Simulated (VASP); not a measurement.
VS2, 3 atoms in the cell. The cell holds a slab with vacuum, 3 atoms: a = 3.303 Å, b = 3.303 Å, c = 32.000 Å, α = 90.00°, β = 90.00°, γ = 120.00°. 

| Property | Result |
| --- | --- |
| Program | VASP 6.6.1 |
| Task | single point |
| Functional | PBE |
| Dispersion | D3(BJ) |
| Potentials or basis | VASP PAW PBE potentials, release 64 (V_sv, S) |
| Cutoff | 400 eV |
| k mesh | 15 × 15 × 1 |
| Occupations | gaussian, width 0.1 eV |
| Spin | collinear spin, ferromagnetic start |
| Starting moments | [0.43, 0.0, 0.0] μB |
| Dipole correction | yes |
| Further INCAR settings | ALGO = Normal; EDIFF = 1e-06; NBANDS = 24; NELMDL = -8 |

Potentials or basis: VASP PAW PBE potentials, release 64 (V_sv, S).

Run with:

```console
$ cat potpaw_PBE.64/V_sv/POTCAR potpaw_PBE.64/S/POTCAR > POTCAR
$ mpirun -np 1 vasp_std > vasp.out
```

Hardware: 1 thread of Intel(R) Xeon(R) Platinum 8488C (Sapphire Rapids), on a shared host.

Problem. How long does it take, and how much memory?

Solution. It took 10 min on 1 thread of Intel(R) Xeon(R) Platinum 8488C (Sapphire Rapids), on a shared host, peak memory 0.56 GiB. Counts: scf iterations 39, k points 27.
